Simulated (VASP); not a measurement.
# AlNi3 (Fm-3m) in VASP: a series of runs

Runs on AlNi3. Level: PBE. Tasks: single point.

Everything below comes from runs of VASP 6.6.1. Logs are shortened: lines on timing, memory, paths and dates and some standing lists are left out, and cuts for length are marked.

### 1 The cell of the first run

The structure is cubic, space group Fm-3m (No. 225). The conventional cell has a = 5.556 Å, b = 5.556 Å, c = 5.556 Å, α = 90.00°, β = 90.00°, γ = 90.00°. Within 3.2 Å of Al (site symmetry m-3m) lie 14 Ni at 2.41 to 2.78 Å. Within 3.2 Å of Ni (site symmetry -43m) lie 4 Al at 2.41 Å and 10 Ni at 2.41 to 2.78 Å. Within 3.2 Å of Ni (site symmetry m-3m) lie 8 Ni at 2.41 Å and 6 Al at 2.78 Å.

### 2 Single point, PBE, collinear spin, ferromagnetic start (10.72 Å³/atom)

Contents of INCAR:

```
PREC = Accurate
ENCUT = 520
EDIFF = 1E-7
ISMEAR = 0
SIGMA = 0.15
LREAL = False
LASPH = True
NELM = 150
ALGO = Normal
ISIF = 2
LWAVE = False
LCHARG = False
ISPIN = 2
MAGMOM = 0 0.625 0.625 0.625
LORBIT = 11
NUPDOWN = 1.875
LMAXMIX = 4
GGA = PE
NBANDS = 28
```

Contents of KPOINTS:

```
regular mesh
0
Gamma
  14 14 14
```

Contents of POSCAR:

```
AlNi3
1.0
    0.0000000000      2.7779734381      2.7779734381
    2.7779734381      0.0000000000      2.7779734381
    2.7779734381      2.7779734381      0.0000000000
Al Ni
1 3
Direct
    0.5000000000      0.5000000000      0.5000000000
    0.2500000000      0.2500000000      0.2500000000
    0.0000000000      0.0000000000      0.0000000000
    0.7500000000      0.7500000000      0.7500000000
```

Potentials or basis: VASP PAW PBE potentials, release 64 (Al, Ni).

Started as:

```bash
cat potpaw_PBE.64/Al/POTCAR potpaw_PBE.64/Ni/POTCAR > POTCAR
mpirun -np 1 vasp_std > vasp.out
```

OUTCAR:

```text
PREC = Accurate
   ENCUT = 520
   EDIFF = 1E-7
   ISMEAR = 0
   LREAL = False
   LASPH = True
   NELM = 150
   ISIF = 2
   ISPIN = 2
   LORBIT = 11
   NUPDOWN = 1.875
   GGA = PE

 ion  position               nearest neighbor table
   1  0.500  0.500  0.500-   2 2.41   2 2.41   2 2.41   2 2.41   4 2.41   4 2.41   4 2.41   4 2.41
                             3 2.78   3 2.78   3 2.78   3 2.78   3 2.78   3 2.78
   2  0.250  0.250  0.250-   3 2.41   3 2.41   3 2.41   1 2.41   3 2.41   1 2.41   1 2.41   1 2.41
                             4 2.78   4 2.78   4 2.78   4 2.78   4 2.78   4 2.78
   3  0.000  0.000  0.000-   4 2.41   4 2.41   4 2.41   2 2.41   4 2.41   2 2.41   2 2.41   2 2.41
                             1 2.78   1 2.78   1 2.78   1 2.78   1 2.78   1 2.78
   4  0.750  0.750  0.750-   1 2.41   1 2.41   1 2.41   1 2.41   3 2.41   3 2.41   3 2.41   3 2.41
                             2 2.78   2 2.78   2 2.78   2 2.78   2 2.78   2 2.78

  LATTYP: Found a face centered cubic cell.
 ALAT       =     5.5559468762

  Lattice vectors:

 A1 = (   0.0000000000,   2.7779734381,   2.7779734381)
 A2 = (   2.7779734381,   0.0000000000,   2.7779734381)
 A3 = (   2.7779734381,   2.7779734381,   0.0000000000)

Analysis of symmetry for initial positions (statically):
=====================================================================
 Subroutine PRICEL returns:
 Original cell was already a primitive cell.

 Routine SETGRP: Setting up the symmetry group for a
 face centered cubic supercell.

 Subroutine GETGRP returns: Found 48 space group operations
 (whereof 48 operations were pure point group operations)
 out of a pool of 48 trial point group operations.

The static configuration has the point symmetry O_h .

Analysis of symmetry for dynamics (positions and initial velocities):
=====================================================================
 Subroutine PRICEL returns:
 Original cell was already a primitive cell.

 Routine SETGRP: Setting up the symmetry group for a
 face centered cubic supercell.

 Subroutine GETGRP returns: Found 48 space group operations
 (whereof 48 operations were pure point group operations)
 out of a pool of 48 trial point group operations.

The dynamic configuration has the point symmetry O_h .

Analysis of structural, dynamic, and magnetic symmetry:
=====================================================================
 Subroutine PRICEL returns:
 Original cell was already a primitive cell.

 Routine SETGRP: Setting up the symmetry group for a
 face centered cubic supercell.

 Subroutine GETGRP returns: Found 48 space group operations
 (whereof 48 operations were pure point group operations)
 out of a pool of 48 trial point group operations.

The overall configuration has the point symmetry O_h .

 Subroutine INISYM returns: Found 48 space group operations
 (whereof 48 operations are pure point group operations),
 and found     1 'primitive' translations

----------------------------------------------------------------------------------------

                                     Primitive cell

  volume of cell :      42.8760

  direct lattice vectors                    reciprocal lattice vectors
     0.000000000  2.777973438  2.777973438    -0.179987322  0.179987322  0.179987322
     2.777973438  0.000000000  2.777973438     0.179987322 -0.179987322  0.179987322
     2.777973438  2.777973438  0.000000000     0.179987322  0.179987322 -0.179987322

  length of vectors
     3.928647712  3.928647712  3.928647712     0.311747187  0.311747187  0.311747187

  position of ions in fractional coordinates (direct lattice)
     0.500000000  0.500000000  0.500000000
     0.250000000  0.250000000  0.250000000
     0.000000000  0.000000000  0.000000000
     0.750000000  0.750000000  0.750000000

  ion indices of the primitive-cell ions
   primitive index   ion index
                 1           1
                 2           2
                 3           3
                 4           4

----------------------------------------------------------------------------------------

 KPOINTS: regular mesh

Automatic generation of k-mesh.
 Grid dimensions read from file:
 generate k-points for:   14   14   14

 Generating k-lattice:

  Cartesian coordinates                     Fractional coordinates (reciprocal lattice)
    -0.012856237  0.012856237  0.012856237     0.071428571  0.000000000  0.000000000
     0.012856237 -0.012856237  0.012856237     0.000000000  0.071428571  0.000000000
     0.012856237  0.012856237 -0.012856237     0.000000000  0.000000000  0.071428571

  Length of vectors
     0.022267656  0.022267656  0.022267656

  Shift w.r.t. Gamma in fractional coordinates (k-lattice)
     0.000000000  0.000000000  0.000000000

 Subroutine IBZKPT returns following result:
 ===========================================

 Found    104 irreducible k-points:

 Following reciprocal coordinates:
            Coordinates               Weight
  0.000000  0.000000  0.000000      1.000000
  0.071429  0.000000  0.000000      8.000000
  0.142857  0.000000  0.000000      8.000000
  0.214286  0.000000  0.000000      8.000000
  0.285714  0.000000  0.000000      8.000000
  0.357143  0.000000  0.000000      8.000000
[... 16 lines left out ...]
  0.214286  0.142857  0.000000     24.000000
  0.285714  0.142857  0.000000     24.000000
 [... further k-points ...]
   k-points           NKPTS =    104   k-points in BZ     NKDIM =    104   number of bands    NBANDS=     28
   number of dos      NEDOS =    301   number of ions     NIONS =      4
   total plane-waves  NPLWV =  27000
   dimension x,y,z NGX =    30 NGY =   30 NGZ =   30
   dimension x,y,z NGXF=    60 NGYF=   60 NGZF=   60
   ions per type =               1   3
   NGX,Y,Z   is equivalent  to a cutoff of  12.69, 12.69, 12.69 a.u.
   NGXF,Y,Z  is equivalent  to a cutoff of  25.39, 25.39, 25.39 a.u.
 SYSTEM =  unknown system
   PREC   = accura    normal or accurate (medium, high low for compatibility)
   ISTART =      0    job   : 0-new  1-cont  2-samecut
   ICHARG =      2    charge: 1-file 2-atom 10-const
   ISPIN  =      2    spin polarized calculation?
   LNONCOLLINEAR =      F non collinear calculations
   LSORBIT =      F    spin-orbit coupling
   LASPH  =      T    aspherical Exc in radial PAW
   ENCUT  =  520.0 eV  38.22 Ry    6.18 a.u.   7.30  7.30  7.30*2*pi/ulx,y,z
   NELM   =    150;   NELMIN=  2; NELMDL= -5     # of ELM steps
   EDIFF  = 0.1E-06   stopping-criterion for ELM
   LREAL  =      F    real-space projection
   EDIFFG = 0.1E-05   stopping-criterion for IOM
   NSW    =      0    number of steps for IOM
   IBRION =     -1    ionic relax: 0-MD 1-quasi-New 2-CG
   NFREE  =      0    steps in history (QN), initial steepest desc. (CG)
   ISIF   =      2    stress and relaxation
   ISYM   =      2    0-nonsym 1-usesym 2-fastsym
   POTIM  = 0.5000    time-step for ionic-motion
   TEBEG  =    0.0;   TEEND  =   0.0 temperature during run
   PSTRESS=    0.0 pullay stress
   NELECT =      33.0000    total number of electrons
   NUPDOWN=       1.8750    fix difference up-down
   EMIN   =  10.00;   EMAX   =-10.00  energy-range for DOS
   EFERMI =   0.00;   METHOD = LEGACY
   ISMEAR =     0;   SIGMA  =   0.15  broadening in eV -4-tet -1-fermi 0-gaus
   EFERMI_NEDOS =   21; number of points for ismear=-14 and -15
   IALGO  =     38    algorithm
   IMIX   =      4    mixing-type and parameters
     AMIX     =   0.40;   BMIX     =  1.00
     AMIX_MAG =   1.60;   BMIX_MAG =  1.00
  volume/ion in A,a.u.               =      10.72        72.34
  Fermi-wavevector in a.u.,A,eV,Ry     =   1.500288  2.835134 30.624877  2.250865
  Thomas-Fermi vector in A             =   2.611808
   LORBIT       =     11    0 simple, 1 ext, 2 COOP (PROOUT), +10 PAW based schemes
   GGA     = PE    functional components
   LHFCALC =     F    Hartree Fock is set to
   AEXX    =    0.0000 exact exchange contribution
   IVDW    =     0    specifies the selected vdW correction
   LEPSILON=     F    determine dielectric tensor
   LRPA    =     F    only Hartree local field effects (RPA)
 spin polarized calculation
 Gauss-broadening in eV      SIGMA  =   0.15
  energy-cutoff  :      520.00
  volume of cell :       42.88
 maximum number of plane-waves:      1185
 NGX is ok and might be reduce to    30

 number of electron      33.0000035 magnetization       1.8750003

 Free energy of the ion-electron system (eV)
  ---------------------------------------------------
  ext. energy  EPLUGINS =         0.00000000
  ---------------------------------------------------
  free energy    TOTEN  =       -21.22020169 eV

  energy without entropy =      -21.15635544  energy(sigma->0) =      -21.18827856

 E-fermi :  10.1092     XC(G=0): -12.9643

 val. band max:       11.0042179544   @ k =   0.3571   0.1429   0.0714
 cond. band min:      10.1100092910   @ k =   0.5000   0.2857   0.1429
 fundamental gap:     -0.8942086635
 Fermi energy:        11.0048250368

 spin component 1

 k-point     1 :       0.0000    0.0000    0.0000
  band No.  band energies     occupation
      1      -0.0960      1.00000
      2       6.2639      1.00000
      3       6.2639      1.00000
      4       6.4850      1.00000
      5       6.4850      1.00000
      6       6.4850      1.00000
[... 20 lines left out ...]
     27      19.9047      0.00000
     28      22.2888      0.00000

 k-point     2 :       0.0714    0.0000    0.0000
  band No.  band energies     occupation
      1      -0.0185      1.00000
      2       6.2443      1.00000
      3       6.2443      1.00000
      4       6.4466      1.00000
      5       6.5460      1.00000
      6       6.5460      1.00000
[... 674 lines left out ...]
 k-point    24 :       0.2857    0.1429    0.0000
  band No.  band energies     occupation
      1       1.0127      1.00000
      2       5.6765      1.00000
      3       6.4468      1.00000
      4       6.5070      1.00000
      5       6.8337      1.00000
      6       6.8687      1.00000
[... 20 lines left out ...]
     27      24.2860      0.00000
     28      24.6505      0.00000

 [... further k-points ...]

 spin component 2

 k-point     1 :       0.0000    0.0000    0.0000
  band No.  band energies     occupation
      1       0.0089      1.00000
      2       6.6947      1.00000
      3       6.6947      1.00000
      4       6.8524      1.00000
      5       6.8524      1.00000
      6       6.8524      1.00000
[... 20 lines left out ...]
     27      20.1130      0.00000
     28      22.5136      0.00000

 k-point     2 :       0.0714    0.0000    0.0000
  band No.  band energies     occupation
      1       0.0864      1.00000
      2       6.6594      1.00000
      3       6.6594      1.00000
      4       6.8099      1.00000
      5       6.9303      1.00000
      6       6.9303      1.00000
[... 674 lines left out ...]
 k-point    24 :       0.2857    0.1429    0.0000
  band No.  band energies     occupation
      1       1.1193      1.00000
      2       5.9906      1.00000
      3       6.8057      1.00000
      4       6.9153      1.00000
      5       7.3157      1.00000
      6       7.3217      1.00000
[... 20 lines left out ...]
     27      24.4638      0.00000
     28      24.8346      0.00000

 [... further k-points ...]

------------------------ aborting loop because EDIFF is reached ----------------------------------------

  FORCE on cell =-STRESS in cart. coord.  units (eV):
  Direction    XX          YY          ZZ          XY          YZ          ZX
  --------------------------------------------------------------------------------------
  -------------------------------------------------------------------------------------
  Total        4.2667952      4.2667952      4.2667952      0.0000000      0.0000000      0.0000000
  in kB      159.4403053    159.4403053    159.4403053      0.0000000      0.0000000      0.0000000
  external PRESSURE =     159.4403053 kB  Pullay stress =       0.0000000 kB

 VOLUME and BASIS-vectors are now :
 -----------------------------------------------------------------------------
  energy-cutoff  :      520.00
  volume of cell :       42.88
      direct lattice vectors                 reciprocal lattice vectors
     0.000000000  2.777973438  2.777973438    -0.179987322  0.179987322  0.179987322
     2.777973438  0.000000000  2.777973438     0.179987322 -0.179987322  0.179987322
     2.777973438  2.777973438  0.000000000     0.179987322  0.179987322 -0.179987322

 POSITION                                       TOTAL-FORCE (eV/Angst)
 -----------------------------------------------------------------------------------
      2.77797      2.77797      2.77797         0.000000     -0.000000      0.000000
      1.38899      1.38899      1.38899         0.000000     -0.000000     -0.000000
      0.00000      0.00000      0.00000         0.000000     -0.000000      0.000000
      4.16696      4.16696      4.16696        -0.000000      0.000000      0.000000
 -----------------------------------------------------------------------------------
    total drift:                                0.000000     -0.000000      0.000000

  FREE ENERGIE OF THE ION-ELECTRON SYSTEM (eV)
  ---------------------------------------------------
  free  energy   TOTEN  =       -21.2202016914 eV

  energy  without entropy=      -21.1563554384  energy(sigma->0) =      -21.18827856

 total charge

# of ion       s       p       d       tot
------------------------------------------
    1        0.410   0.437   0.000   0.847
    2        0.507   0.568   8.422   9.497
    3        0.508   0.558   8.361   9.426
    4        0.507   0.568   8.422   9.497
--------------------------------------------------
tot          1.933   2.131  25.204  29.268

 magnetization (x)

# of ion       s       p       d       tot
------------------------------------------
    1        0.002   0.019   0.000   0.021
    2        0.015   0.022   0.512   0.550
    3        0.007   0.022   0.659   0.687
    4        0.015   0.022   0.512   0.550
--------------------------------------------------
tot          0.040   0.085   1.683   1.807
```

Wall time 2.1 min (1 thread of AMD EPYC 9R45 (Zen 5), shared host); peak memory 0.28 GiB.

What came out:

| Item | Value |
| --- | --- |
| Free energy | -21.2202 eV |
| Pressure | 15.9 GPa |
| Net moment | 1.88 μB per cell |
| Site moments | Al +0.02; Ni +0.55, +0.69 (each value once) μB |
| Valence electrons inside the program's atomic spheres | Al 0.85; Ni 9.50, 9.43 (each value once) |

Caveat: the cell stands under pressure; the total moment is fixed, so each spin has its own Fermi level and the state may be an excited one.

### 3 Single point, PBE, collinear spin, ferromagnetic start (10.72 Å³/atom)

Contents of INCAR:

```
PREC = Accurate
ENCUT = 520
EDIFF = 1E-6
ISMEAR = 0
SIGMA = 0.15
LREAL = False
LASPH = True
NELM = 150
ALGO = Fast
ISIF = 2
LWAVE = False
LCHARG = False
ISPIN = 2
MAGMOM = 0 0.875 0.875 0.875
LORBIT = 11
NUPDOWN = 2.625
LMAXMIX = 4
GGA = PE
NBANDS = 28
```

Contents of KPOINTS:

```
Automatic mesh
0
Gamma
  14 14 14
```

POSCAR is that of step 2.

Potentials or basis: VASP PAW PBE potentials, release 64 (Al, Ni).

Started as:

```bash
cat potpaw_PBE.64/Al/POTCAR potpaw_PBE.64/Ni/POTCAR > POTCAR
mpirun -np 1 vasp_std > vasp.out
```

It took 2.1 min on 1 thread of AMD EPYC 9R45 (Zen 5), shared host; peak memory 0.28 GiB.

The run converged. Its results:

```
Free energy                                           : -20.7954 eV
Pressure                                              : 18.6 GPa
Net moment                                            : 2.63 μB per cell
Site moments                                          : Al +0.04; Ni +0.77, +0.90 (each value once) μB
Valence electrons inside the program's atomic spheres : Al 0.85; Ni 9.48, 9.41 (each value once)
```

Caveat: the cell stands under pressure; the total moment is fixed, so each spin has its own Fermi level and the state may be an excited one.
